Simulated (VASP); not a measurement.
# V (Fd-3m) in VASP: further runs

Runs on V. Level: PBE. Tasks: single point.

Everything below comes from runs of VASP 6.6.1. Logs are shortened: lines on timing, memory, paths and dates and some standing lists are left out, and cuts for length are marked.

### 1 The cell of the first run

The structure is cubic, space group Fd-3m (No. 227). The conventional cell has a = 5.467 Å, b = 5.467 Å, c = 5.467 Å, α = 90.00°, β = 90.00°, γ = 90.00°. Within 3.1 Å of V (site symmetry -43m) lie 4 V at 2.37 Å.

This isn't the form of V at room conditions, which is bcc.

### 2 Single point, PBE

Contents of INCAR:

```
PREC = Accurate
ENCUT = 520
EDIFF = 1E-6
ISMEAR = -1
SIGMA = 0.08
LREAL = False
LASPH = True
NELM = 80
ALGO = Normal
ISIF = 2
LWAVE = False
LCHARG = False
GGA = PE
NBANDS = 20
```

Contents of KPOINTS:

```
regular mesh
0
Gamma
  10 10 10
```

Contents of POSCAR:

```
V
1.0
    0.0000000000      2.7334772468      2.7334772468
    2.7334772468      0.0000000000      2.7334772468
    2.7334772468      2.7334772468      0.0000000000
V
2
Direct
    0.0000000000      0.0000000000      0.0000000000
    0.2500000000      0.2500000000      0.2500000000
```

Potentials or basis: VASP PAW PBE potentials, release 64 (V_sv).

On the command line:

```console
cat potpaw_PBE.64/V_sv/POTCAR > POTCAR
mpirun -np 1 vasp_std > vasp.out
```

OUTCAR:

```text
PREC = Accurate
   ENCUT = 520
   EDIFF = 1E-6
   ISMEAR = -1
   LREAL = False
   LASPH = True
   NELM = 80
   ISIF = 2
   GGA = PE

 ion  position               nearest neighbor table
   1  0.000  0.000  0.000-   2 2.37   2 2.37   2 2.37   2 2.37
   2  0.250  0.250  0.250-   1 2.37   1 2.37   1 2.37   1 2.37

  LATTYP: Found a face centered cubic cell.
 ALAT       =     5.4669544936

  Lattice vectors:

 A1 = (   0.0000000000,   2.7334772468,   2.7334772468)
 A2 = (   2.7334772468,   0.0000000000,   2.7334772468)
 A3 = (   2.7334772468,   2.7334772468,   0.0000000000)

Analysis of symmetry for initial positions (statically):
=====================================================================
 Subroutine PRICEL returns:
 Original cell was already a primitive cell.

 Routine SETGRP: Setting up the symmetry group for a
 face centered cubic supercell.

 Subroutine GETGRP returns: Found 48 space group operations
 (whereof 24 operations were pure point group operations)
 out of a pool of 48 trial point group operations.

The static configuration has the point symmetry T_d .
 The point group associated with its full space group is O_h .

Analysis of symmetry for dynamics (positions and initial velocities):
=====================================================================
 Subroutine PRICEL returns:
 Original cell was already a primitive cell.

 Routine SETGRP: Setting up the symmetry group for a
 face centered cubic supercell.

 Subroutine GETGRP returns: Found 48 space group operations
 (whereof 24 operations were pure point group operations)
 out of a pool of 48 trial point group operations.

The dynamic configuration has the point symmetry T_d .
 The point group associated with its full space group is O_h .

 Subroutine INISYM returns: Found 48 space group operations
 (whereof 24 operations are pure point group operations),
 and found     1 'primitive' translations

----------------------------------------------------------------------------------------

                                     Primitive cell

  volume of cell :      40.8485

  direct lattice vectors                    reciprocal lattice vectors
     0.000000000  2.733477247  2.733477247    -0.182917198  0.182917198  0.182917198
     2.733477247  0.000000000  2.733477247     0.182917198 -0.182917198  0.182917198
     2.733477247  2.733477247  0.000000000     0.182917198  0.182917198 -0.182917198

  length of vectors
     3.865720595  3.865720595  3.865720595     0.316821881  0.316821881  0.316821881

  position of ions in fractional coordinates (direct lattice)
     0.000000000  0.000000000  0.000000000
     0.250000000  0.250000000  0.250000000

  ion indices of the primitive-cell ions
   primitive index   ion index
                 1           1
                 2           2

----------------------------------------------------------------------------------------

 KPOINTS: regular mesh

Automatic generation of k-mesh.
 Grid dimensions read from file:
 generate k-points for:   10   10   10

 Generating k-lattice:

  Cartesian coordinates                     Fractional coordinates (reciprocal lattice)
    -0.018291720  0.018291720  0.018291720     0.100000000  0.000000000  0.000000000
     0.018291720 -0.018291720  0.018291720     0.000000000  0.100000000  0.000000000
     0.018291720  0.018291720 -0.018291720     0.000000000  0.000000000  0.100000000

  Length of vectors
     0.031682188  0.031682188  0.031682188

  Shift w.r.t. Gamma in fractional coordinates (k-lattice)
     0.000000000  0.000000000  0.000000000

 Subroutine IBZKPT returns following result:
 ===========================================

 Found     47 irreducible k-points:

 Following reciprocal coordinates:
            Coordinates               Weight
  0.000000  0.000000  0.000000      1.000000
  0.100000  0.000000  0.000000      8.000000
  0.200000  0.000000  0.000000      8.000000
  0.300000  0.000000  0.000000      8.000000
  0.400000  0.000000  0.000000      8.000000
  0.500000  0.000000  0.000000      4.000000
[... 16 lines left out ...]
  0.300000  0.300000  0.000000      6.000000
  0.400000  0.300000  0.000000     24.000000
 [... further k-points ...]
   k-points           NKPTS =     47   k-points in BZ     NKDIM =     47   number of bands    NBANDS=     20
   number of dos      NEDOS =    301   number of ions     NIONS =      2
   total plane-waves  NPLWV =  27000
   dimension x,y,z NGX =    30 NGY =   30 NGZ =   30
   dimension x,y,z NGXF=    60 NGYF=   60 NGZF=   60
   ions per type =               2
   NGX,Y,Z   is equivalent  to a cutoff of  12.90, 12.90, 12.90 a.u.
   NGXF,Y,Z  is equivalent  to a cutoff of  25.80, 25.80, 25.80 a.u.
 SYSTEM =  unknown system
   PREC   = accura    normal or accurate (medium, high low for compatibility)
   ISTART =      0    job   : 0-new  1-cont  2-samecut
   ICHARG =      2    charge: 1-file 2-atom 10-const
   ISPIN  =      1    spin polarized calculation?
   LNONCOLLINEAR =      F non collinear calculations
   LSORBIT =      F    spin-orbit coupling
   LASPH  =      T    aspherical Exc in radial PAW
   ENCUT  =  520.0 eV  38.22 Ry    6.18 a.u.   7.19  7.19  7.19*2*pi/ulx,y,z
   NELM   =     80;   NELMIN=  2; NELMDL= -5     # of ELM steps
   EDIFF  = 0.1E-05   stopping-criterion for ELM
   LREAL  =      F    real-space projection
   EDIFFG = 0.1E-04   stopping-criterion for IOM
   NSW    =      0    number of steps for IOM
   IBRION =     -1    ionic relax: 0-MD 1-quasi-New 2-CG
   NFREE  =      0    steps in history (QN), initial steepest desc. (CG)
   ISIF   =      2    stress and relaxation
   ISYM   =      2    0-nonsym 1-usesym 2-fastsym
   POTIM  = 0.5000    time-step for ionic-motion
   TEBEG  =    0.0;   TEEND  =   0.0 temperature during run
   PSTRESS=    0.0 pullay stress
   NELECT =      26.0000    total number of electrons
   NUPDOWN=      -1.0000    fix difference up-down
   EMIN   =  10.00;   EMAX   =-10.00  energy-range for DOS
   EFERMI =   0.00;   METHOD = LEGACY
   ISMEAR =    -1;   SIGMA  =   0.08  broadening in eV -4-tet -1-fermi 0-gaus
   EFERMI_NEDOS =   21; number of points for ismear=-14 and -15
   IALGO  =     38    algorithm
   IMIX   =      4    mixing-type and parameters
     AMIX     =   0.40;   BMIX     =  1.00
     AMIX_MAG =   1.60;   BMIX_MAG =  1.00
  volume/ion in A,a.u.               =      20.42       137.83
  Fermi-wavevector in a.u.,A,eV,Ry     =   1.408231  2.661170 26.981901  1.983114
  Thomas-Fermi vector in A             =   2.530409
   LORBIT       =      0    0 simple, 1 ext, 2 COOP (PROOUT), +10 PAW based schemes
   GGA     = PE    functional components
   LHFCALC =     F    Hartree Fock is set to
   AEXX    =    0.0000 exact exchange contribution
   IVDW    =     0    specifies the selected vdW correction
   LEPSILON=     F    determine dielectric tensor
   LRPA    =     F    only Hartree local field effects (RPA)
 non-spin polarized calculation
  energy-cutoff  :      520.00
  volume of cell :       40.85
 maximum number of plane-waves:      1113
 NGX is ok and might be reduce to    30
   NGX = 15   NGY = 15   NGZ = 15

 number of electron      25.9999990 magnetization

 Free energy of the ion-electron system (eV)
  ---------------------------------------------------
  ext. energy  EPLUGINS =         0.00000000
  ---------------------------------------------------
  free energy    TOTEN  =       -13.19814296 eV

  energy without entropy =      -13.07043212  energy(sigma->0) =      -13.13428754

 E-fermi :   5.3367     XC(G=0): -10.4445

 val. band max:        5.3329049594   @ k =   0.5000   0.3000   0.0000
 cond. band min:       5.3456616591   @ k =  -0.3000   0.4000   0.1000
 fundamental gap:      0.0127566997
 Fermi energy:         5.3367101871

 k-point     1 :       0.0000    0.0000    0.0000
  band No.  band energies     occupation
      1     -58.3469      2.00000
      2     -57.8960      2.00000
      3     -32.3728      2.00000
      4     -32.3728      2.00000
      5     -32.3728      2.00000
      6     -31.7070      2.00000
[... 12 lines left out ...]
     19       8.7424      0.00000
     20      17.7100      0.00000

 k-point     2 :       0.1000    0.0000    0.0000
  band No.  band energies     occupation
      1     -58.3387      2.00000
      2     -57.9044      2.00000
      3     -32.3811      2.00000
      4     -32.3811      2.00000
      5     -32.3727      2.00000
      6     -31.7086      2.00000
[... 12 lines left out ...]
     19       8.7347      0.00000
     20      15.5917      0.00000

 k-point     3 :       0.2000    0.0000    0.0000
  band No.  band energies     occupation
      1     -58.3159      2.00000
      2     -57.9278      2.00000
      3     -32.4021      2.00000
      4     -32.4021      2.00000
      5     -32.3728      2.00000
      6     -31.7122      2.00000
[... 12 lines left out ...]
     19       8.7002      0.00000
     20      13.3878      0.00000

 k-point     4 :       0.3000    0.0000    0.0000
  band No.  band energies     occupation
      1     -58.2830      2.00000
      2     -57.9614      2.00000
      3     -32.4265      2.00000
      4     -32.4265      2.00000
      5     -32.3737      2.00000
      6     -31.7158      2.00000
[... 12 lines left out ...]
     19       8.6137      0.00000
     20      11.4223      0.00000

 k-point     5 :       0.4000    0.0000    0.0000
  band No.  band energies     occupation
      1     -58.2503      2.00000
      2     -57.9947      2.00000
      3     -32.4451      2.00000
      4     -32.4451      2.00000
      5     -32.3750      2.00000
      6     -31.7181      2.00000
[... 12 lines left out ...]
     19       8.4675      0.00000
     20       9.9135      0.00000
[... 353 lines left out ...]
      6     -31.8078      2.00000
[... 12 lines left out ...]
     19       8.8457      0.00000
     20      10.4207      0.00000

 k-point    22 :      -0.2000    0.2000    0.0000
  band No.  band energies     occupation
      1     -58.2698      2.00000
      2     -57.9748      2.00000
      3     -32.4848      2.00000
      4     -32.4275      2.00000
      5     -32.3142      2.00000
      6     -31.7719      2.00000
[... 12 lines left out ...]
     19       8.8876      0.00000
     20      12.0927      0.00000

 k-point    23 :       0.3000    0.3000    0.0000
  band No.  band energies     occupation
      1     -58.2549      2.00000
      2     -57.9900      2.00000
      3     -32.4838      2.00000
      4     -32.4838      2.00000
      5     -32.2402      2.00000
      6     -31.8519      2.00000
[... 12 lines left out ...]
     19       8.9038      0.00000
     20      12.4095      0.00000

 k-point    24 :       0.4000    0.3000    0.0000
  band No.  band energies     occupation
      1     -58.2226      2.00000
      2     -58.0228      2.00000
      3     -32.5080      2.00000
      4     -32.5013      2.00000
      5     -32.2005      2.00000
      6     -31.8927      2.00000
[... 12 lines left out ...]
     19       8.9006      0.00000
     20      11.0820      0.00000

 [... further k-points ...]

------------------------ aborting loop because EDIFF is reached ----------------------------------------

  FORCE on cell =-STRESS in cart. coord.  units (eV):
  Direction    XX          YY          ZZ          XY          YZ          ZX
  --------------------------------------------------------------------------------------
  -------------------------------------------------------------------------------------
  Total       -1.1463871     -1.1463871     -1.1463871     -0.0000000     -0.0000000      0.0000000
  in kB      -44.9640576    -44.9640576    -44.9640576     -0.0000000     -0.0000000      0.0000000
  external PRESSURE =     -44.9640576 kB  Pullay stress =       0.0000000 kB

 VOLUME and BASIS-vectors are now :
 -----------------------------------------------------------------------------
  energy-cutoff  :      520.00
  volume of cell :       40.85
      direct lattice vectors                 reciprocal lattice vectors
     0.000000000  2.733477247  2.733477247    -0.182917198  0.182917198  0.182917198
     2.733477247  0.000000000  2.733477247     0.182917198 -0.182917198  0.182917198
     2.733477247  2.733477247  0.000000000     0.182917198  0.182917198 -0.182917198

 POSITION                                       TOTAL-FORCE (eV/Angst)
 -----------------------------------------------------------------------------------
      0.00000      0.00000      0.00000        -0.000000     -0.000000     -0.000000
      1.36674      1.36674      1.36674         0.000000      0.000000      0.000000
 -----------------------------------------------------------------------------------
    total drift:                                0.000000     -0.000000      0.000000

  FREE ENERGIE OF THE ION-ELECTRON SYSTEM (eV)
  ---------------------------------------------------
  free  energy   TOTEN  =       -13.1981429597 eV

  energy  without entropy=      -13.0704321200  energy(sigma->0) =      -13.13428754
```

It took 42 s on 1 thread of Intel Xeon 8259CL, shared host; peak memory 0.18 GiB.

What came out:

```yaml
Free_energy: -13.1981 eV
Pressure: -4.5 GPa
Band_gap_on_the_k_mesh: zero (bands 13 and 14 overlap by 0.76 eV)
```

Levels at points of the mesh, in eV from the Fermi level:
```
           k point  band 9  band 10  band 11  band 12  band 13  band 14  band 15  band 16  band 17  band 18
(0.00, 0.00, 0.00)   -5.02    -0.85    -0.85    -0.47    -0.47    -0.47     1.41     1.41     1.41     3.41
(0.50, 0.00, 0.00)   -1.94    -1.41    -0.80    -0.80    -0.45    -0.45     0.18     2.14     2.14     3.03
(0.50, 0.50, 0.00)   -1.90    -1.90    -0.35    -0.35     0.01     0.01     1.22     1.22     3.24     3.24
```

Caveat: the cell stands under tension.

### 3 Single point, PBE, collinear spin, ferromagnetic start

Contents of INCAR:

```
  PREC = Accurate
  ENCUT = 520
  EDIFF = 1E-6
  ISMEAR = -1
  SIGMA = 0.08
  LREAL = False
  LASPH = True
  NELM = 150
  ALGO = Normal
  ISIF = 2
  LWAVE = False
  LCHARG = False
  ISPIN = 2
  MAGMOM = 1.5 1.5
  LORBIT = 11
  LMAXMIX = 4
  GGA = PE
  NBANDS = 24
```

Contents of KPOINTS:

```
Automatic mesh
0
Gamma
  10 10 10
```

POSCAR is that of step 2.

Potentials or basis: VASP PAW PBE potentials, release 64 (V_sv).

On the command line:

```console
cat potpaw_PBE.64/V_sv/POTCAR > POTCAR
mpirun -np 1 vasp_std > vasp.out
```

Wall time 2.8 min (1 thread of Intel Xeon 8259CL, shared host); peak memory 0.22 GiB.

The run converged. Its results:

| Quantity | Value |
| --- | --- |
| Free energy | -13.4266 eV |
| Pressure | 0.3 GPa |
| Net moment | 3.75 μB per cell |
| Site moments | V +1.70 μB |
| Valence electrons inside the program's atomic spheres | V 11.66 |

Levels at points of the mesh, in eV from the Fermi level:
Spin up:
```csv
k point,band 13,band 14,band 15,band 16,band 17,band 18
"(0.00, 0.00, 0.00)",-1.52,-1.52,0.53,0.53,0.53,2.62
"(0.50, 0.00, 0.00)",-1.51,-1.51,-0.68,1.35,1.35,2.08
"(0.50, 0.50, 0.00)",-0.85,-0.85,0.46,0.46,2.24,2.24
```
Spin down:
| k point | band 7 | band 8 | band 9 | band 10 | band 11 | band 12 | band 13 | band 14 | band 15 | band 16 |
| --- | --- | --- | --- | --- | --- | --- | --- | --- | --- | --- |
| (0.00, 0.00, 0.00) | -36.54 | -36.54 | -4.73 | -0.51 | -0.51 | 0.28 | 0.28 | 0.28 | 1.95 | 1.95 |
| (0.50, 0.00, 0.00) | -36.46 | -36.46 | -1.46 | -1.19 | -0.46 | -0.46 | 0.28 | 0.28 | 0.89 | 2.51 |
| (0.50, 0.50, 0.00) | -36.38 | -36.38 | -1.61 | -1.61 | 0.41 | 0.41 | 0.67 | 0.67 | 1.55 | 1.55 |
